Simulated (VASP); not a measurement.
# WS2 (P-3m1) in VASP: settings compared, part 2 of 2

VASP 6.6.1.

**4. Single point, LDA**

File INCAR:

```
SYSTEM = WS2
  PREC = Accurate
  ENCUT = 500
  EDIFF = 1E-6
  ISMEAR = -1
  SIGMA = 0.02
  LREAL = .False.
  LASPH = .True.
  NELM = 120
  ALGO = Normal
  ISIF = 2
  LWAVE = .False.
  LCHARG = .False.
  GGA = CA
  NBANDS = 20
  GGA_COMPAT = .False.
```

File KPOINTS:

```
Automatic mesh
0
Gamma
  6 6 4
  0 0 0
```

File POSCAR:

```
WS2
1.0
    3.2287644061      0.0000000000      0.0000000000
   -1.6143822031      2.7961919985      0.0000000000
    0.0000000000      0.0000000000      5.9936451124
W S
1 2
Direct
    0.0000000000      0.0000000000      0.0000000000
    0.3333333333      0.6666666667      0.2566832689
    0.6666666667      0.3333333333      0.7433167311
```

Potentials or basis: VASP PAW LDA potentials, release 64 (W_sv, S).

On the command line:

```bash
cat potpaw_LDA.64/W_sv/POTCAR potpaw_LDA.64/S/POTCAR > POTCAR
mpirun -np 1 vasp_std > vasp.out
```

It took 19 s on 1 thread of AMD EPYC 7R43 (Zen 3), shared host; peak memory 0.13 GiB.

Results (log left out):

| Property | Result |
| --- | --- |
| Free energy | -25.3632 eV |
| Pressure | -4.6 GPa |
| Largest force | 0.118 eV/Å |
| Band gap on the k mesh | zero (bands 13 and 14 overlap by 1.34 eV) |

Forces on the atoms (eV/Å):
```
W    0.000  0.000  0.000
S    0.000  0.000 -0.118
S    0.000  0.000  0.118
```

Stress tensor (GPa, compression positive):
```
-5.65  0.00  0.00
 0.00 -5.65  0.00
 0.00  0.00 -2.36
```

Levels at points of the mesh, in eV from the Fermi level:
```tsv
k point	band 9	band 10	band 11	band 12	band 13	band 14	band 15	band 16	band 17	band 18
(0.00, 0.00, 0.00)	-4.33	-1.67	-1.11	-0.83	-0.83	-0.51	-0.51	3.38	3.38	5.53
(0.50, 0.00, 0.00)	-5.08	-4.32	-3.71	-2.11	-1.74	1.49	2.22	3.49	4.26	5.32
(0.00, 0.00, 0.50)	-4.31	-4.12	-0.85	-0.85	-0.64	-0.64	0.18	3.72	3.72	5.72
(0.50, 0.00, 0.50)	-5.02	-4.43	-2.47	-2.31	-1.83	1.49	2.24	3.61	4.03	4.75
```

Caveat: the k points lie up to 0.37 Å⁻¹ apart, too coarse for converged energies and pressures of a metal; spin-orbit coupling is left out, which moves the levels of the heavy elements.

**5. Single point, PBE**

File INCAR:

```
PREC = Accurate
ENCUT = 500
EDIFF = 1E-6
ISMEAR = 1
SIGMA = 0.5
LREAL = F
LASPH = T
NELM = 120
ALGO = Normal
ISIF = 2
LWAVE = F
LCHARG = F
GGA = PE
NBANDS = 20
GGA_COMPAT = F
```

File KPOINTS:

```
regular mesh
0
Gamma
  6 6 4
```

POSCAR is that of step 4.

Potentials or basis: VASP PAW PBE potentials, release 64 (W_sv, S).

On the command line:

```bash
cat potpaw_PBE.64/W_sv/POTCAR potpaw_PBE.64/S/POTCAR > POTCAR
mpirun -np 1 vasp_std > vasp.out
```

OUTCAR:

```text
PREC = Accurate
   ENCUT = 500
   EDIFF = 1E-6
   ISMEAR = 1
   LREAL = F
   LASPH = T
   NELM = 120
   ISIF = 2
   GGA = PE

 ion  position               nearest neighbor table
   1  0.000  0.000  0.000-   2 2.42   3 2.42   3 2.42   2 2.42   3 2.42   2 2.42
   2  0.333  0.667  0.257-   1 2.42   1 2.42   1 2.42
   3  0.667  0.333  0.743-   1 2.42   1 2.42   1 2.42

  LATTYP: Found a hexagonal cell.
 ALAT       =     3.2287644061
 C/A-ratio  =     1.8563277956

  Lattice vectors:

 A1 = (   3.2287644061,   0.0000000000,   0.0000000000)
 A2 = (  -1.6143822031,   2.7961919985,   0.0000000000)
 A3 = (   0.0000000000,   0.0000000000,   5.9936451124)

Analysis of symmetry for initial positions (statically):
=====================================================================
 Subroutine PRICEL returns:
 Original cell was already a primitive cell.

 Routine SETGRP: Setting up the symmetry group for a
 hexagonal supercell.

 Subroutine GETGRP returns: Found 12 space group operations
 (whereof 12 operations were pure point group operations)
 out of a pool of 24 trial point group operations.

The static configuration has the point symmetry D_3d.

Analysis of symmetry for dynamics (positions and initial velocities):
=====================================================================
 Subroutine PRICEL returns:
 Original cell was already a primitive cell.

 Routine SETGRP: Setting up the symmetry group for a
 hexagonal supercell.

 Subroutine GETGRP returns: Found 12 space group operations
 (whereof 12 operations were pure point group operations)
[... 112 lines left out ...]
   TEBEG  =    0.0;   TEEND  =   0.0 temperature during run
   PSTRESS=    0.0 pullay stress
   NELECT =      26.0000    total number of electrons
   NUPDOWN=      -1.0000    fix difference up-down
   EMIN   =  10.00;   EMAX   =-10.00  energy-range for DOS
   EFERMI =   0.00;   METHOD = LEGACY
   ISMEAR =     1;   SIGMA  =   0.50  broadening in eV -4-tet -1-fermi 0-gaus
   EFERMI_NEDOS =   21; number of points for ismear=-14 and -15
   IALGO  =     38    algorithm
   IMIX   =      4    mixing-type and parameters
     AMIX     =   0.40;   BMIX     =  1.00
     AMIX_MAG =   1.60;   BMIX_MAG =  1.00
  volume/ion in A,a.u.               =      18.04       121.72
  Fermi-wavevector in a.u.,A,eV,Ry     =   1.282236  2.423074 22.369721  1.644128
  Thomas-Fermi vector in A             =   2.414559
   LORBIT       =      0    0 simple, 1 ext, 2 COOP (PROOUT), +10 PAW based schemes
   GGA     = PE    functional components
   LHFCALC =     F    Hartree Fock is set to
   AEXX    =    0.0000 exact exchange contribution
   IVDW    =     0    specifies the selected vdW correction
   LEPSILON=     F    determine dielectric tensor
   LRPA    =     F    only Hartree local field effects (RPA)
 non-spin polarized calculation
 Methfessel and Paxton  Order N= 1 SIGMA  =   0.50
  energy-cutoff  :      500.00
  volume of cell :       54.11
 maximum number of plane-waves:      1392
   NGX = 11   NGY = 11   NGZ = 21

 number of electron      26.0000002 magnetization

 Free energy of the ion-electron system (eV)
  ---------------------------------------------------
  ext. energy  EPLUGINS =         0.00000000
  ---------------------------------------------------
  free energy    TOTEN  =       -22.76268656 eV

  energy without entropy =      -22.80651734  energy(sigma->0) =      -22.77729682

 E-fermi :   7.4340     XC(G=0): -10.8921

 val. band max:        7.2476932192   @ k =   0.0000   0.0000   0.2500
 cond. band min:       7.5047757644   @ k =   0.1667   0.1667   0.5000
 fundamental gap:      0.2570825452
 Fermi energy:         7.4340097356

 k-point     1 :       0.0000    0.0000    0.0000
  band No.  band energies     occupation
      1     -67.4649      2.00000
      2     -31.6285      2.00000
      3     -31.6285      2.00000
      4     -31.5792      2.00000
      5      -8.1049      2.00000
      6      -6.1400      2.00000
[... 541 lines left out ...]
     19      14.9825     -0.00000
     20      15.3787     -0.00000

------------------------ aborting loop because EDIFF is reached ----------------------------------------

  FORCE on cell =-STRESS in cart. coord.  units (eV):
  Direction    XX          YY          ZZ          XY          YZ          ZX
  --------------------------------------------------------------------------------------
  -------------------------------------------------------------------------------------
  Total        0.6059693      0.6059693      1.7301093     -0.0000000      0.0000000      0.0000000
  in kB       17.9418328     17.9418328     51.2259181     -0.0000000      0.0000000      0.0000000
  external PRESSURE =      29.0365279 kB  Pullay stress =       0.0000000 kB

 VOLUME and BASIS-vectors are now :
 -----------------------------------------------------------------------------
  energy-cutoff  :      500.00
  volume of cell :       54.11
      direct lattice vectors                 reciprocal lattice vectors
     3.228764406  0.000000000  0.000000000     0.309716001  0.178814617  0.000000000
    -1.614382203  2.796191998  0.000000000     0.000000000  0.357629233  0.000000000
     0.000000000  0.000000000  5.993645112     0.000000000  0.000000000  0.166843378

 POSITION                                       TOTAL-FORCE (eV/Angst)
 -----------------------------------------------------------------------------------
      0.00000      0.00000      0.00000         0.000000      0.000000      0.000000
     -0.00000      1.86413      1.53847        -0.000000      0.000000      0.277915
      1.61438      0.93206      4.45518         0.000000      0.000000     -0.277915
 -----------------------------------------------------------------------------------
    total drift:                                0.000000      0.000000     -0.000000

  FREE ENERGIE OF THE ION-ELECTRON SYSTEM (eV)
  ---------------------------------------------------
  free  energy   TOTEN  =       -22.7626865607 eV

  energy  without entropy=      -22.8065173363  energy(sigma->0) =      -22.77729682
```

stdout:

```text
POSCAR found type information on POSCAR W S
 POSCAR found :  2 types and       3 ions
 scaLAPACK will be used
 LDA part: xc-table for (Slater+PW92), standard interpolation
 POSCAR, INCAR and KPOINTS ok, starting setup
 FFT: planning ... GRIDC
 FFT: planning ... GRID_SOFT
 FFT: planning ... GRID
 WAVECAR not read
 entering main loop
```

It took 18 s on 1 thread of AMD EPYC 7R43 (Zen 3), shared host; peak memory 0.14 GiB.

Results:

| Quantity | Value |
| --- | --- |
| Free energy | -22.7627 eV |
| Pressure | 2.9 GPa |
| Largest force | 0.278 eV/Å |
| Band gap on the k mesh | zero (bands 13 and 14 overlap by 1.44 eV) |

Forces in eV/Å, atoms in the order of the input:
```
W    0.000  0.000  0.000
S    0.000  0.000  0.278
S    0.000  0.000 -0.278
```

Caveat: the k points lie up to 0.37 Å⁻¹ apart, too coarse for converged energies and pressures of a metal; spin-orbit coupling is left out, which moves the levels of the heavy elements; this functional lacks dispersion, which binds layers or chains, so the pressure and a relaxed spacing across them are unreliable.

**6. Summary**

```tsv
level	potentials or basis	smearing	gap on the mesh (eV)	pressure (GPa)	largest force (eV/Å)
PBE	VASP PAW PBE potentials, release 64 (W_sv, S)	methfessel-paxton 0.05 eV	none	3.0	0.26
PBE+D3(BJ)	VASP PAW PBE potentials, release 64 (W_sv, S)	fermi-dirac 0.02 eV	none	-0.9	0.28
LDA	VASP PAW LDA potentials, release 64 (W_sv, S)	fermi-dirac 0.02 eV	none	-4.6	0.12
PBE	VASP PAW PBE potentials, release 64 (W_sv, S)	methfessel-paxton 0.5 eV	none	2.9	0.28
```

Alike in all rows: task single point; no spin polarisation; cell as given; k mesh 6 × 6 × 4; cutoff (eV) 500.

Caveats: all runs use coarse meshes; spin-orbit coupling is left out, which moves the levels of the heavy elements; this functional lacks dispersion, which binds layers or chains, so the pressure and a relaxed spacing across them are unreliable (at least some runs).

Absolute energies hang on the potentials; compare differences alone.

The gap in the log of VASP goes by the Fermi energy; the results here count the filled bands.